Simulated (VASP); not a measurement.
# Cu12O in VASP: a series of runs

Runs on Cu12O. Level: PBE. Tasks: single point.

Program: VASP 6.6.1. These are calculated values, not measurements. Logs are shortened: lines on timing, memory, paths and dates and some standing lists are left out, and cuts for length are marked.

### 1 The cell of the first run

The cell holds a slab with vacuum, 13 atoms: a = 5.132 Å, b = 5.132 Å, c = 19.028 Å, α = 90.00°, β = 90.00°, γ = 90.00°.

### 2 Single point, PBE

Contents of INCAR:

```
  PREC = Accurate
  ENCUT = 610
  EDIFF = 1E-6
  ISMEAR = 0
  SIGMA = 0.1
  LREAL = F
  LASPH = T
  NELM = 120
  ALGO = Normal
  ISIF = 2
  LWAVE = F
  LCHARG = F
  LDIPOL = T
  IDIPOL = 3
  DIPOL = 0.5 0.5 0.315
  GGA = PE
  NBANDS = 129
  GGA_COMPAT = F
  NELMDL = -8
```

Contents of KPOINTS:

```
Automatic mesh
0
Gamma
  5 5 1
```

Contents of POSCAR:

```
Cu12O
1.0
    5.1319544654      0.0000000000      0.0000000000
    0.0000000000      5.1319544654      0.0000000000
    0.0000000000      0.0000000000     19.0279314150
Cu O
12 1
Direct
    0.2500000000      0.2500000000      0.2102172807
    0.2500000000      0.7500000000      0.2102172807
    0.7500000000      0.2500000000      0.2102172807
    0.7500000000      0.7500000000      0.2102172807
    0.0000000000      0.0000000000      0.3029241254
    0.0000000000      0.5000000000      0.3029241254
    0.5000000000      0.0000000000      0.3029241254
    0.5000000000      0.5000000000      0.3029241254
    0.2500000000      0.2500000000      0.3956253179
    0.2500000000      0.7500000000      0.3956253179
    0.7500000000      0.2500000000      0.3956253179
    0.7500000000      0.7500000000      0.3956253179
    0.3333333333      0.5000000000      0.4598786130
```

Potentials or basis: VASP PAW PBE potentials, release 64 (Cu_sv_GW, O).

On the command line:

```sh
> cat potpaw_PBE.64/Cu_sv_GW/POTCAR potpaw_PBE.64/O/POTCAR > POTCAR
> mpirun -np 1 vasp_std > vasp.out
```

OUTCAR:

```text
PREC = Accurate
   ENCUT = 610
   EDIFF = 1E-6
   ISMEAR = 0
   LREAL = F
   LASPH = T
   NELM = 120
   ISIF = 2
   GGA = PE
   NELMDL = -8

 ion  position               nearest neighbor table
   1  0.250  0.250  0.210-   5 2.53   6 2.53   7 2.53   8 2.53   2 2.57   3 2.57   2 2.57   3 2.57

   2  0.250  0.750  0.210-   5 2.53   6 2.53   7 2.53   8 2.53   1 2.57   4 2.57   1 2.57   4 2.57

   3  0.750  0.250  0.210-   5 2.53   6 2.53   7 2.53   8 2.53   1 2.57   4 2.57   4 2.57   1 2.57
[... 4 lines left out ...]
                             6 2.57   7 2.57   6 2.57   7 2.57
   6  0.000  0.500  0.303-   9 2.53  10 2.53  11 2.53  12 2.53   1 2.53   2 2.53   3 2.53   4 2.53
                             5 2.57   8 2.57   5 2.57   8 2.57
   7  0.500  0.000  0.303-   9 2.53  10 2.53  11 2.53  12 2.53   1 2.53   2 2.53   3 2.53   4 2.53
                             5 2.57   8 2.57   8 2.57   5 2.57
   8  0.500  0.500  0.303-   9 2.53  10 2.53  11 2.53  12 2.53   1 2.53   2 2.53   3 2.53   4 2.53
                             6 2.57   7 2.57   7 2.57   6 2.57
   9  0.250  0.250  0.396-  13 1.82   6 2.53   7 2.53   8 2.53   5 2.53  11 2.57  10 2.57  10 2.57
                            11 2.57
  10  0.250  0.750  0.396-  13 1.82   6 2.53   7 2.53   8 2.53   5 2.53  12 2.57   9 2.57   9 2.57
                            12 2.57
  11  0.750  0.250  0.396-   5 2.53   6 2.53   7 2.53   8 2.53   9 2.57  12 2.57  12 2.57   9 2.57

  12  0.750  0.750  0.396-   5 2.53   6 2.53   7 2.53   8 2.53  10 2.57  11 2.57  11 2.57  10 2.57

  13  0.333  0.500  0.460-   9 1.82  10 1.82

  LATTYP: Found a simple tetragonal cell.
 ALAT       =     5.1319544654
 C/A-ratio  =     3.7077358233

  Lattice vectors:

 A1 = (   5.1319544654,   0.0000000000,   0.0000000000)
 A2 = (   0.0000000000,   5.1319544654,   0.0000000000)
 A3 = (   0.0000000000,   0.0000000000,  19.0279314150)

Analysis of symmetry for initial positions (statically):
=====================================================================
 Subroutine PRICEL returns:
 Original cell was already a primitive cell.

 Routine SETGRP: Setting up the symmetry group for a
 simple tetragonal supercell.

 Subroutine GETGRP returns: Found  2 space group operations
 (whereof  2 operations were pure point group operations)
 out of a pool of 16 trial point group operations.

The static configuration has the point symmetry C_1h.

Analysis of symmetry for dynamics (positions and initial velocities):
=====================================================================
 Subroutine PRICEL returns:
 Original cell was already a primitive cell.

 Routine SETGRP: Setting up the symmetry group for a
 simple tetragonal supercell.

 Subroutine GETGRP returns: Found  2 space group operations
 (whereof  2 operations were pure point group operations)
 out of a pool of 16 trial point group operations.

The dynamic configuration has the point symmetry C_1h.

 Subroutine INISYM returns: Found  2 space group operations
 (whereof  2 operations are pure point group operations),
 and found     1 'primitive' translations

----------------------------------------------------------------------------------------

                                     Primitive cell

  volume of cell :     501.1378

  direct lattice vectors                    reciprocal lattice vectors
     5.131954465  0.000000000  0.000000000     0.194857536  0.000000000  0.000000000
     0.000000000  5.131954465  0.000000000     0.000000000  0.194857536  0.000000000
     0.000000000  0.000000000 19.027931415     0.000000000  0.000000000  0.052554320

  length of vectors
     5.131954465  5.131954465 19.027931415     0.194857536  0.194857536  0.052554320

  position of ions in fractional coordinates (direct lattice)
     0.250000000  0.250000000  0.210217281
     0.250000000  0.750000000  0.210217281
     0.750000000  0.250000000  0.210217281
     0.750000000  0.750000000  0.210217281
     0.000000000  0.000000000  0.302924125
     0.000000000  0.500000000  0.302924125
     0.500000000  0.000000000  0.302924125
     0.500000000  0.500000000  0.302924125
     0.250000000  0.250000000  0.395625318
     0.250000000  0.750000000  0.395625318
     0.750000000  0.250000000  0.395625318
     0.750000000  0.750000000  0.395625318
     0.333333333  0.500000000  0.459878613

[... 35 lines left out ...]
     0.000000000  0.000000000  0.000000000

 Subroutine IBZKPT returns following result:
 ===========================================

 Found      9 irreducible k-points:

 Following reciprocal coordinates:
            Coordinates               Weight
  0.000000  0.000000  0.000000      1.000000
  0.200000  0.000000  0.000000      2.000000
  0.000000  0.200000  0.000000      2.000000
  0.400000  0.000000  0.000000      2.000000
  0.000000  0.400000  0.000000      2.000000
  0.200000  0.200000  0.000000      4.000000
  0.400000  0.200000  0.000000      4.000000
 -0.200000  0.400000  0.000000      4.000000
  0.400000  0.400000  0.000000      4.000000
   k-points           NKPTS =      9   k-points in BZ     NKDIM =      9   number of bands    NBANDS=    129
   number of dos      NEDOS =    301   number of ions     NIONS =     13
   total plane-waves  NPLWV = 282240
   dimension x,y,z NGX =    42 NGY =   42 NGZ =  160
   dimension x,y,z NGXF=    84 NGYF=   84 NGZF=  320
   ions per type =              12   1
   NGX,Y,Z   is equivalent  to a cutoff of  13.61, 13.61, 13.98 a.u.
   NGXF,Y,Z  is equivalent  to a cutoff of  27.21, 27.21, 27.96 a.u.
 SYSTEM =  unknown system
   PREC   = accura    normal or accurate (medium, high low for compatibility)
   ISTART =      0    job   : 0-new  1-cont  2-samecut
   ICHARG =      2    charge: 1-file 2-atom 10-const
   ISPIN  =      1    spin polarized calculation?
   LNONCOLLINEAR =      F non collinear calculations
   LSORBIT =      F    spin-orbit coupling
   LASPH  =      T    aspherical Exc in radial PAW
   ENCUT  =  610.0 eV  44.83 Ry    6.70 a.u.  10.33 10.33 38.32*2*pi/ulx,y,z
   NELM   =    120;   NELMIN=  2; NELMDL= -8     # of ELM steps
   EDIFF  = 0.1E-05   stopping-criterion for ELM
   LREAL  =      F    real-space projection
   EDIFFG = 0.1E-04   stopping-criterion for IOM
   NSW    =      0    number of steps for IOM
   IBRION =     -1    ionic relax: 0-MD 1-quasi-New 2-CG
   NFREE  =      0    steps in history (QN), initial steepest desc. (CG)
   ISIF   =      2    stress and relaxation
   ISYM   =      2    0-nonsym 1-usesym 2-fastsym
   POTIM  = 0.5000    time-step for ionic-motion
   TEBEG  =    0.0;   TEEND  =   0.0 temperature during run
   PSTRESS=    0.0 pullay stress
   NELECT =     234.0000    total number of electrons
   NUPDOWN=      -1.0000    fix difference up-down
   EMIN   =  10.00;   EMAX   =-10.00  energy-range for DOS
   EFERMI =   0.00;   METHOD = LEGACY
   ISMEAR =     0;   SIGMA  =   0.10  broadening in eV -4-tet -1-fermi 0-gaus
   EFERMI_NEDOS =   21; number of points for ismear=-14 and -15
   IALGO  =     38    algorithm
   IMIX   =      4    mixing-type and parameters
     AMIX     =   0.40;   BMIX     =  1.00
     AMIX_MAG =   1.60;   BMIX_MAG =  1.00
  volume/ion in A,a.u.               =      38.55       260.14
  Fermi-wavevector in a.u.,A,eV,Ry     =   1.270070  2.400085 21.947263  1.613078
  Thomas-Fermi vector in A             =   2.403077
   LORBIT       =      0    0 simple, 1 ext, 2 COOP (PROOUT), +10 PAW based schemes
   GGA     = PE    functional components
   LHFCALC =     F    Hartree Fock is set to
   AEXX    =    0.0000 exact exchange contribution
   IVDW    =     0    specifies the selected vdW correction
   LEPSILON=     F    determine dielectric tensor
   LRPA    =     F    only Hartree local field effects (RPA)
 non-spin polarized calculation
 Gauss-broadening in eV      SIGMA  =   0.10
  energy-cutoff  :      610.00
  volume of cell :      501.14
 maximum number of plane-waves:     17193
 NGX is ok and might be reduce to    42

 dipolmoment           0.000000      0.000000     -0.147713 electrons x Angstroem

 number of electron     234.0000050 magnetization

 dipolmoment           0.000000      0.000000      0.180726 electrons x Angstroem

 Free energy of the ion-electron system (eV)
  ---------------------------------------------------
  ext. energy  EPLUGINS =         0.00000000
  ---------------------------------------------------
  free energy    TOTEN  =       -46.57747540 eV

  energy without entropy =      -46.53281780  energy(sigma->0) =      -46.55514660

 E-fermi :  -1.3683     XC(G=0):  -4.9088

 val. band max:       -1.3794398604   @ k =   0.0000   0.2000   0.0000
 cond. band min:      -1.3265719315   @ k =   0.2000   0.2000   0.0000
 fundamental gap:      0.0528679289
 Fermi energy:        -1.3683048241

 k-point     1 :       0.0000    0.0000    0.0000
  band No.  band energies     occupation
      1    -114.0464      2.00000
      2    -113.9568      2.00000
      3    -113.9512      2.00000
      4    -113.9475      2.00000
      5    -113.9437      2.00000
      6    -113.9391      2.00000
[... 1177 lines left out ...]
    128       4.4166      0.00000
    129       4.5837      0.00000

------------------------ aborting loop because EDIFF is reached ----------------------------------------

 vacuum level on the upper side and lower side of the slab       (xc-potential included)         0.445        -0.748

  FORCE on cell =-STRESS in cart. coord.  units (eV):
  Direction    XX          YY          ZZ          XY          YZ          ZX
  --------------------------------------------------------------------------------------
  -------------------------------------------------------------------------------------
  Total       -7.4292253     -6.0041674     -2.6421393      0.0000000      0.0000000      0.4595159
  in kB      -23.7518228    -19.1957996     -8.4471289      0.0000000      0.0000000      1.4691088
  external PRESSURE =     -17.1315838 kB  Pullay stress =       0.0000000 kB

 VOLUME and BASIS-vectors are now :
 -----------------------------------------------------------------------------
  energy-cutoff  :      610.00
  volume of cell :      501.14
      direct lattice vectors                 reciprocal lattice vectors
     5.131954465  0.000000000  0.000000000     0.194857536  0.000000000  0.000000000
     0.000000000  5.131954465  0.000000000     0.000000000  0.194857536  0.000000000
     0.000000000  0.000000000 19.027931415     0.000000000  0.000000000  0.052554320

 POSITION                                       TOTAL-FORCE (eV/Angst)
 -----------------------------------------------------------------------------------
      1.28299      1.28299      4.00000         0.000189      0.018749     -0.021770
      1.28299      3.84897      4.00000         0.000189     -0.018749     -0.021770
      3.84897      1.28299      4.00000        -0.004498     -0.032059      0.007703
      3.84897      3.84897      4.00000        -0.004498      0.032059      0.007703
      0.00000      0.00000      5.76402         0.075919      0.000000      0.111418
      0.00000      2.56598      5.76402        -0.126515      0.000000     -0.169071
      2.56598      0.00000      5.76402        -0.040022      0.000000     -0.068532
      2.56598      2.56598      5.76402         0.163288      0.000000     -0.400452
      1.28299      1.28299      7.52793        -0.197636     -0.613918      0.259920
      1.28299      3.84897      7.52793        -0.197636      0.613918      0.259920
      3.84897      1.28299      7.52793        -0.064403     -0.067764      0.004031
      3.84897      3.84897      7.52793        -0.064403      0.067764      0.004031
      1.71065      2.56598      8.75054         0.460027      0.000000      0.026867
 -----------------------------------------------------------------------------------
    total drift:                                0.000177     -0.000000     -0.005959

  FREE ENERGIE OF THE ION-ELECTRON SYSTEM (eV)
  ---------------------------------------------------
  free  energy   TOTEN  =       -46.5774753959 eV

  energy  without entropy=      -46.5328177956  energy(sigma->0) =      -46.55514660

 vacuum level on the upper side and lower side of the slab         4.318         3.092
```

Wall time 69 min (1 thread of Intel Xeon Platinum 8259CL at 2.50GHz (Skylake/Cascade Lake), shared host); peak memory 0.95 GiB.

Results:

```yaml
Free_energy: -46.5775 eV
Largest_force: 0.695 eV/Å
Band_gap_on_the_k_mesh: zero (bands 117 and 118 overlap by 0.63 eV)
```

Forces on the atoms (eV/Å):
```
Cu   0.000  0.019 -0.022
Cu   0.000 -0.019 -0.022
Cu  -0.004 -0.032  0.008
Cu  -0.004  0.032  0.008
Cu   0.076  0.000  0.111
Cu  -0.127  0.000 -0.169
Cu  -0.040  0.000 -0.069
Cu   0.163  0.000 -0.400
Cu  -0.198 -0.614  0.260
Cu  -0.198  0.614  0.260
Cu  -0.064 -0.068  0.004
Cu  -0.064  0.068  0.004
O    0.460  0.000  0.027
```

Levels at points of the mesh, in eV from the Fermi level:
```csv
k point,band 113,band 114,band 115,band 116,band 117,band 118,band 119,band 120,band 121,band 122
"(0.00, 0.00, 0.00)",-1.12,-0.71,-0.56,-0.26,-0.25,-0.09,-0.09,0.54,1.30,2.00
```

(Part 1 of 2 ends here.)

The gap in the log of VASP goes by the Fermi energy; the results here count the filled bands.